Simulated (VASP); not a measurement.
Runs of VASP 6.6.1 on NaCl. The structure is that of space group Fm-3m (No. 225), or close to it. The cells are those of the table. 

```tsv
task	cell	k mesh	gap on the mesh (eV)	pressure (GPa)
relaxation of cell and atoms	relaxed to 30 GPa from a = 3.455 Å, angles 60.0°, 2 atoms	8 × 8 × 8	7.73	30.0
single point	a = 3.455 Å, angles 60.0°, 2 atoms	12 × 12 × 12	7.73	(a)
single point	a = 3.965 Å, angles 60.0°, 2 atoms	12 × 12 × 12	5.99	-0.2
single point	a = 3.742 Å, angles 60.0°, 2 atoms	12 × 12 × 12	(b)	6.9
single point	a = 3.572 Å, angles 60.0°, 2 atoms	12 × 12 × 12	7.69	17.7
```

Alike in all rows: level r2SCAN; potentials or basis VASP PAW PBE potentials, release 64 (Na_pv, Cl); no spin polarisation; cutoff (eV) 550; smearing gaussian 0.02 eV.

**Question.** Estimate the missing entries.

**Answer.** (a) 29.7; (b) 6.84.

Caveats: the PAW data sets were made with another functional, which shifts forces and pressure a little; the cell stands under pressure (at least some runs); the cell is relaxed towards a set pressure, so the run minimises the enthalpy, not the energy (at least some runs).

A k mesh can miss the band edges.

Wall time of the runs with 2 atoms in the input: r2SCAN single point (4 runs), 71 s to 3.1 min each; r2SCAN cell relaxation, 6.9 min. They ran on one MPI rank of Intel Xeon 8481C. Launch command: `mpirun -np 1 vasp_std > vasp.out`. The times give a sense of scale, and aren't a controlled comparison. The hosts were shared with other jobs, which can slow a run.
